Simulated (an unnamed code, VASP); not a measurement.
## Sn: VASP beside the unnamed code

```
Sn
1.0
    -2.91945    2.91945    1.57535
     2.91945   -2.91945    1.57535
     2.91945    2.91945   -1.57535
Sn
2
Direct
  0.75000 0.25000 0.50000
  0.00000 0.00000 0.00000
```

Alike in both runs: functional PBEsol; k mesh 16 × 16 × 16; occupations gaussian, width 0.05 eV; no spin polarisation.

The unnamed code relaxed the structure, and its values are those at the end. VASP's run is a single point on that final structure, the one shown.

|  | VASP | unnamed code |
| --- | --- | --- |
| version | VASP 6.6.1 | unnamed code |
| potentials or method | VASP PAW PBE potentials, release 64 (Sn_d) | scalar-relativistic, plane waves, PAW |
| plane-wave cutoff (eV) | 500 | 600 |
| valence electrons in the cell | 28 | 28 |

|  | VASP | unnamed code | unnamed code less VASP |
| --- | --- | --- | --- |
| pressure (GPa) | 0.0 | 0.0 | +0.03 |

VASP's potentials were made for PBE, not for PBEsol. The functional is the same, so the differences come from potentials, cutoffs and numerics.
